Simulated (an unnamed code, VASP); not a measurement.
# One calculation of Cd, two programs

The input INCAR:

```
PREC = Accurate ; ENCUT = 500
EDIFF = 1E-6 ; ISMEAR = 0
SIGMA = 0.1 ; LREAL = False
LASPH = True ; NELM = 120
ALGO = Normal ; ISIF = 2
LWAVE = False ; LCHARG = False
GGA = PE ; NBANDS = 12
GGA_COMPAT = False
```

KPOINTS

```
Automatic mesh
0
Gamma
  14 14 14
```

Contents of POSCAR:

```
Cd
1.0
    0.0000000000      2.6212313173      2.6212313173
    2.6212313173      0.0000000000      2.6212313173
    2.6212313173      2.6212313173      0.0000000000
Cd
1
Direct
    0.0000000000      0.0000000000      0.0000000000
```

Input for the unnamed code:

```yaml
crystal:
  lattice:
    - [0.0, 2.6212313173, 2.6212313173]
    - [2.6212313173, 0.0, 2.6212313173]
    - [2.6212313173, 2.6212313173, 0.0]
  atoms:
    - { symbol: Cd, position: [0.0, 0.0, 0.0] }
basis:
  ecutwfc: 420
kpoints:
  mp_grid: { grid: [14, 14, 14] }
hamiltonian:
  xc: pbe
scf:
  occupations: { method: gaussian, width: 0.1 }
output:
  forces: true
  stress: true
  eigenvalues: true
```

Alike in both runs: task single point; functional PBE; k mesh 14 × 14 × 14; occupations gaussian, width 0.1 eV; no spin polarisation.

|  | VASP | unnamed code |
| --- | --- | --- |
| version | VASP 6.6.1 | unnamed code |
| potentials or method | VASP PAW PBE potentials, release 64 (Cd) | scalar-relativistic, plane waves, PAW |
| plane-wave cutoff (eV) | 500 | 420 |
| valence electrons in the cell | 12 | 20 |

|  | VASP | unnamed code | unnamed code less VASP |
| --- | --- | --- | --- |
| gap on the k mesh at the Fermi level (eV) | none | none | - |
| pressure (GPa) | -3.6 | -3.6 | -0.03 |

A gap of «none» marks a metal or a gap that the smearing closes. VASP's potentials hold 12 valence electrons a cell and the unnamed code's 20, so a difference there can come from the potentials and not from the codes.

Run times:

|  | unnamed code | VASP |
| --- | --- | --- |
| wall time | 12 s | not given |
| run on | 1 thread | 1 core |
| processor | not recorded | Intel Xeon 8259CL |
| launch command | `dft run input.yaml --threads 1 --pin off --max-ram 1331MiB --backend cpu --events-out ev --progress --plain --runs-dir out` | `mpirun -np 1 vasp_std > vasp.out` |

Each run was timed once on a shared host, so it is rough. A time includes anything else that the run computed. The unnamed code was a development build. These times show the scale of the cost.
